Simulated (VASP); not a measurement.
# PbS (Fm-3m) in VASP: single point with PBE

Aim: the single point of PbS with PBE.

Program: VASP 6.6.1. These are calculated values, not measurements. Logs are shortened: lines on timing, memory, paths and dates and some standing lists are left out, and cuts for length are marked.

## (1) The cell of the first run

The structure is cubic, space group Fm-3m (No. 225). Conventional cell: a = 5.931 Å, b = 5.931 Å, c = 5.931 Å, α = 90.00°, β = 90.00°, γ = 90.00°. Within 3.9 Å of Pb (site symmetry m-3m) lie 6 S at 2.97 Å. S (site symmetry m-3m) has 6 Pb at 2.97 Å within 3.9 Å.

## (2) Single point, PBE

Contents of INCAR:

```
SYSTEM = PbS
  ALGO = Normal
  EDIFF = 1E-6
  ENCUT = 500
  GGA = PE
  GGA_COMPAT = .False.
  ISIF = 2
  ISMEAR = 0
  LASPH = .True.
  LCHARG = .False.
  LREAL = .False.
  LWAVE = .False.
  NBANDS = 17
  NELM = 120
  PREC = Accurate
  SIGMA = 0.02
```

Contents of KPOINTS:

```
k-points
0
Gamma
  4 4 4
  0 0 0
```

Contents of POSCAR:

```
PbS
1.0
    0.0000000000      2.9657500000      2.9657500000
    2.9657500000      0.0000000000      2.9657500000
    2.9657500000      2.9657500000      0.0000000000
Pb S
1 1
Direct
    0.0000000000      0.0000000000      0.0000000000
    0.5000000000      0.5000000000      0.5000000000
```

Potentials or basis: VASP PAW PBE potentials, release 64 (Pb_d, S).

Started as:

```sh
$ cat potpaw_PBE.64/Pb_d/POTCAR potpaw_PBE.64/S/POTCAR > POTCAR
$ mpirun -np 1 vasp_std > vasp.out
```

OUTCAR:

```text
SYSTEM = PbS
   EDIFF = 1E-6
   ENCUT = 500
   GGA = PE
   ISIF = 2
   ISMEAR = 0
   LASPH = .True.
   LREAL = .False.
   NELM = 120
   PREC = Accurate

 ion  position               nearest neighbor table
   1  0.000  0.000  0.000-   2 2.97   2 2.97   2 2.97   2 2.97   2 2.97   2 2.97
   2  0.500  0.500  0.500-   1 2.97   1 2.97   1 2.97   1 2.97   1 2.97   1 2.97

  LATTYP: Found a face centered cubic cell.
 ALAT       =     5.9315000000

  Lattice vectors:

 A1 = (   0.0000000000,   2.9657500000,   2.9657500000)
 A2 = (   2.9657500000,   0.0000000000,   2.9657500000)
 A3 = (   2.9657500000,   2.9657500000,   0.0000000000)

Analysis of symmetry for initial positions (statically):
=====================================================================
 Subroutine PRICEL returns:
 Original cell was already a primitive cell.

 Routine SETGRP: Setting up the symmetry group for a
 face centered cubic supercell.

 Subroutine GETGRP returns: Found 48 space group operations
 (whereof 48 operations were pure point group operations)
 out of a pool of 48 trial point group operations.

The static configuration has the point symmetry O_h .

Analysis of symmetry for dynamics (positions and initial velocities):
=====================================================================
 Subroutine PRICEL returns:
 Original cell was already a primitive cell.

 Routine SETGRP: Setting up the symmetry group for a
 face centered cubic supercell.

 Subroutine GETGRP returns: Found 48 space group operations
 (whereof 48 operations were pure point group operations)
 out of a pool of 48 trial point group operations.

The dynamic configuration has the point symmetry O_h .

 Subroutine INISYM returns: Found 48 space group operations
 (whereof 48 operations are pure point group operations),
 and found     1 'primitive' translations

----------------------------------------------------------------------------------------

                                     Primitive cell

  volume of cell :      52.1715

  direct lattice vectors                    reciprocal lattice vectors
     0.000000000  2.965750000  2.965750000    -0.168591419  0.168591419  0.168591419
     2.965750000  0.000000000  2.965750000     0.168591419 -0.168591419  0.168591419
     2.965750000  2.965750000  0.000000000     0.168591419  0.168591419 -0.168591419

  length of vectors
     4.194203873  4.194203873  4.194203873     0.292008903  0.292008903  0.292008903

  position of ions in fractional coordinates (direct lattice)
     0.000000000  0.000000000  0.000000000
     0.500000000  0.500000000  0.500000000

  ion indices of the primitive-cell ions
   primitive index   ion index
                 1           1
                 2           2

----------------------------------------------------------------------------------------

 KPOINTS: k-points

Automatic generation of k-mesh.
 Grid dimensions read from file:
 generate k-points for:    4    4    4

 Generating k-lattice:

  Cartesian coordinates                     Fractional coordinates (reciprocal lattice)
    -0.042147855  0.042147855  0.042147855     0.250000000  0.000000000  0.000000000
     0.042147855 -0.042147855  0.042147855     0.000000000  0.250000000  0.000000000
     0.042147855  0.042147855 -0.042147855     0.000000000  0.000000000  0.250000000

  Length of vectors
     0.073002226  0.073002226  0.073002226

  Shift w.r.t. Gamma in fractional coordinates (k-lattice)
     0.000000000  0.000000000  0.000000000

 Subroutine IBZKPT returns following result:
 ===========================================

 Found      8 irreducible k-points:

 Following reciprocal coordinates:
            Coordinates               Weight
  0.000000  0.000000  0.000000      1.000000
  0.250000  0.000000  0.000000      8.000000
  0.500000  0.000000  0.000000      4.000000
  0.250000  0.250000  0.000000      6.000000
  0.500000  0.250000  0.000000     24.000000
 -0.250000  0.250000  0.000000     12.000000
  0.500000  0.500000  0.000000      3.000000
 -0.250000  0.500000  0.250000      6.000000
   k-points           NKPTS =      8   k-points in BZ     NKDIM =      8   number of bands    NBANDS=     17
   number of dos      NEDOS =    301   number of ions     NIONS =      2
   total plane-waves  NPLWV =  32768
   dimension x,y,z NGX =    32 NGY =   32 NGZ =   32
   dimension x,y,z NGXF=    64 NGYF=   64 NGZF=   64
   ions per type =               1   1
   NGX,Y,Z   is equivalent  to a cutoff of  12.68, 12.68, 12.68 a.u.
   NGXF,Y,Z  is equivalent  to a cutoff of  25.37, 25.37, 25.37 a.u.
 SYSTEM =  PbS
   PREC   = accura    normal or accurate (medium, high low for compatibility)
   ISTART =      0    job   : 0-new  1-cont  2-samecut
   ICHARG =      2    charge: 1-file 2-atom 10-const
   ISPIN  =      1    spin polarized calculation?
   LNONCOLLINEAR =      F non collinear calculations
   LSORBIT =      F    spin-orbit coupling
   LASPH  =      T    aspherical Exc in radial PAW
   ENCUT  =  500.0 eV  36.75 Ry    6.06 a.u.   7.65  7.65  7.65*2*pi/ulx,y,z
   NELM   =    120;   NELMIN=  2; NELMDL= -5     # of ELM steps
   EDIFF  = 0.1E-05   stopping-criterion for ELM
   LREAL  =      F    real-space projection
[... 7 lines left out ...]
   TEBEG  =    0.0;   TEEND  =   0.0 temperature during run
   PSTRESS=    0.0 pullay stress
   NELECT =      20.0000    total number of electrons
   NUPDOWN=      -1.0000    fix difference up-down
   EMIN   =  10.00;   EMAX   =-10.00  energy-range for DOS
   EFERMI =   0.00;   METHOD = LEGACY
   ISMEAR =     0;   SIGMA  =   0.02  broadening in eV -4-tet -1-fermi 0-gaus
   EFERMI_NEDOS =   21; number of points for ismear=-14 and -15
   IALGO  =     38    algorithm
   IMIX   =      4    mixing-type and parameters
     AMIX     =   0.40;   BMIX     =  1.00
     AMIX_MAG =   1.60;   BMIX_MAG =  1.00
  volume/ion in A,a.u.               =      26.09       176.04
  Fermi-wavevector in a.u.,A,eV,Ry     =   1.189251  2.247359 19.242973  1.414319
  Thomas-Fermi vector in A             =   2.325363
   LORBIT       =      0    0 simple, 1 ext, 2 COOP (PROOUT), +10 PAW based schemes
   GGA     = PE    functional components
   LHFCALC =     F    Hartree Fock is set to
   AEXX    =    0.0000 exact exchange contribution
   IVDW    =     0    specifies the selected vdW correction
   LEPSILON=     F    determine dielectric tensor
   LRPA    =     F    only Hartree local field effects (RPA)
 non-spin polarized calculation
 Gauss-broadening in eV      SIGMA  =   0.02
  energy-cutoff  :      500.00
  volume of cell :       52.17
 maximum number of plane-waves:      1363
 NGX is ok and might be reduce to    32

 number of electron      19.9999998 magnetization

 Free energy of the ion-electron system (eV)
  ---------------------------------------------------
  ext. energy  EPLUGINS =         0.00000000
  ---------------------------------------------------
  free energy    TOTEN  =        -8.74190154 eV

  energy without entropy =       -8.74190154  energy(sigma->0) =       -8.74190154

 E-fermi :   5.9667     XC(G=0):  -9.6843

 val. band max:        5.8214590184   @ k =   0.5000   0.0000   0.0000
 cond. band min:       6.1850865293   @ k =   0.5000   0.0000   0.0000
 fundamental gap:      0.3636275109
 Fermi energy:         5.9667206477

 k-point     1 :       0.0000    0.0000    0.0000
  band No.  band energies     occupation
      1     -11.0011      2.00000
      2     -11.0011      2.00000
      3     -11.0011      2.00000
      4     -10.9849      2.00000
      5     -10.9849      2.00000
      6      -7.7762      2.00000
      7      -0.2146      2.00000
      8       3.6481      2.00000
      9       3.6481      2.00000
     10       3.6481      2.00000
     11      11.0354      0.00000
     12      11.0354      0.00000
     13      11.0354      0.00000
     14      12.5519      0.00000
     15      12.5519      0.00000
     16      12.5519      0.00000
     17      14.4723      0.00000

 k-point     2 :       0.2500    0.0000    0.0000
  band No.  band energies     occupation
      1     -11.0044      2.00000
      2     -11.0044      2.00000
      3     -10.9990      2.00000
      4     -10.9740      2.00000
      5     -10.9740      2.00000
      6      -7.2734      2.00000
      7      -1.6396      2.00000
      8       3.8085      2.00000
      9       3.8085      2.00000
     10       4.6512      2.00000
     11       8.1770      0.00000
     12       9.0412      0.00000
     13       9.0412      0.00000
     14      12.6847      0.00000
     15      13.7730      0.00000
     16      13.7730      0.00000
     17      17.7079      0.00000

 k-point     3 :       0.5000    0.0000    0.0000
  band No.  band energies     occupation
      1     -11.0187      2.00000
      2     -11.0187      2.00000
      3     -10.9979      2.00000
      4     -10.9520      2.00000
      5     -10.9520      2.00000
      6      -6.5349      2.00000
      7      -3.0265      2.00000
      8       4.0390      2.00000
      9       4.0390      2.00000
     10       5.8215      2.00000
     11       6.1851      0.00000
     12       7.7854      0.00000
     13       7.7854      0.00000
     14      14.4796      0.00000
     15      15.9438      0.00000
     16      15.9438      0.00000
     17      16.3666      0.00000

 k-point     4 :       0.2500    0.2500    0.0000
  band No.  band energies     occupation
      1     -11.0434      2.00000
      2     -11.0138      2.00000
      3     -10.9719      2.00000
      4     -10.9713      2.00000
      5     -10.9713      2.00000
      6      -7.0837      2.00000
      7      -1.4055      2.00000
      8       2.9867      2.00000
      9       2.9867      2.00000
     10       4.0961      2.00000
     11       8.2572      0.00000
     12      10.5620      0.00000
     13      10.7408      0.00000
     14      10.7408      0.00000
     15      15.6473      0.00000
     16      15.8208      0.00000
     17      15.8272      0.00000

 k-point     5 :       0.5000    0.2500    0.0000
  band No.  band energies     occupation
      1     -11.0744      2.00000
      2     -11.0024      2.00000
      3     -10.9871      2.00000
      4     -10.9623      2.00000
      5     -10.9481      2.00000
      6      -6.3374      2.00000
      7      -2.3569      2.00000
      8       2.0567      2.00000
      9       3.0379      2.00000
     10       3.6032      2.00000
     11       8.6675      0.00000
     12       9.6389      0.00000
     13      10.1134      0.00000
     14      12.1423      0.00000
     15      16.4445      0.00000
     16      16.5702      0.00000
     17      17.2396      0.00000

 k-point     6 :      -0.2500    0.2500    0.0000
  band No.  band energies     occupation
      1     -11.0338      2.00000
      2     -11.0014      2.00000
      3     -10.9868      2.00000
      4     -10.9695      2.00000
      5     -10.9690      2.00000
      6      -6.6012      2.00000
      7      -2.3737      2.00000
      8       2.1119      2.00000
      9       3.9178      2.00000
     10       5.0173      2.00000
     11       7.2559      0.00000
     12       8.2599      0.00000
     13      10.0734      0.00000
     14      14.1136      0.00000
     15      14.5490      0.00000
     16      15.6734      0.00000
     17      16.5414      0.00000

 k-point     7 :       0.5000    0.5000    0.0000
  band No.  band energies     occupation
      1     -11.1397      2.00000
      2     -11.0265      2.00000
      3     -10.9590      2.00000
      4     -10.9400      2.00000
      5     -10.9400      2.00000
      6      -6.1034      2.00000
      7      -1.3803      2.00000
      8       0.6235      2.00000
      9       2.3793      2.00000
     10       2.3793      2.00000
     11       9.6815      0.00000
     12      11.3969      0.00000
     13      11.5062      0.00000
     14      11.5062      0.00000
     15      16.9950      0.00000
     16      18.0838      0.00000
     17      18.0895      0.00000

 k-point     8 :      -0.2500    0.5000    0.2500
  band No.  band energies     occupation
      1     -11.0953      2.00000
      2     -10.9845      2.00000
      3     -10.9845      2.00000
      4     -10.9834      2.00000
      5     -10.9400      2.00000
      6      -6.0639      2.00000
      7      -2.1253      2.00000
      8       1.3945      2.00000
      9       1.3945      2.00000
     10       4.7937      2.00000
     11       8.0138      0.00000
     12      10.4863      0.00000
     13      10.4863      0.00000
     14      13.9880      0.00000
     15      13.9880      0.00000
     16      17.8188      0.00000
     17      18.0726      0.00000

------------------------ aborting loop because EDIFF is reached ----------------------------------------

  FORCE on cell =-STRESS in cart. coord.  units (eV):
  Direction    XX          YY          ZZ          XY          YZ          ZX
  --------------------------------------------------------------------------------------
  -------------------------------------------------------------------------------------
  Total        0.7318993      0.7318993      0.7318993     -0.0000000     -0.0000000      0.0000000
  in kB       22.4764787     22.4764787     22.4764787     -0.0000000     -0.0000000      0.0000000
  external PRESSURE =      22.4764787 kB  Pullay stress =       0.0000000 kB

 VOLUME and BASIS-vectors are now :
 -----------------------------------------------------------------------------
  energy-cutoff  :      500.00
  volume of cell :       52.17
      direct lattice vectors                 reciprocal lattice vectors
     0.000000000  2.965750000  2.965750000    -0.168591419  0.168591419  0.168591419
     2.965750000  0.000000000  2.965750000     0.168591419 -0.168591419  0.168591419
     2.965750000  2.965750000  0.000000000     0.168591419  0.168591419 -0.168591419

 POSITION                                       TOTAL-FORCE (eV/Angst)
 -----------------------------------------------------------------------------------
      0.00000      0.00000      0.00000        -0.000000      0.000000      0.000000
      2.96575      2.96575      2.96575         0.000000     -0.000000     -0.000000
 -----------------------------------------------------------------------------------
    total drift:                                0.000000     -0.000000     -0.000000

  FREE ENERGIE OF THE ION-ELECTRON SYSTEM (eV)
  ---------------------------------------------------
  free  energy   TOTEN  =        -8.7419015369 eV

  energy  without entropy=       -8.7419015369  energy(sigma->0) =       -8.74190154
```

Wall time 12 s (1 thread of Intel Xeon 8481C, shared host); peak memory 0.17 GiB.

What came out:

```yaml
Free_energy: -8.7419 eV
Pressure: 2.2 GPa
Band_gap_on_the_k_mesh: 0.36 eV
```

Caveat: the k points lie up to 0.46 Å⁻¹ apart; spin-orbit coupling is left out, which moves the levels of the heavy elements. A k mesh can miss the band edges.
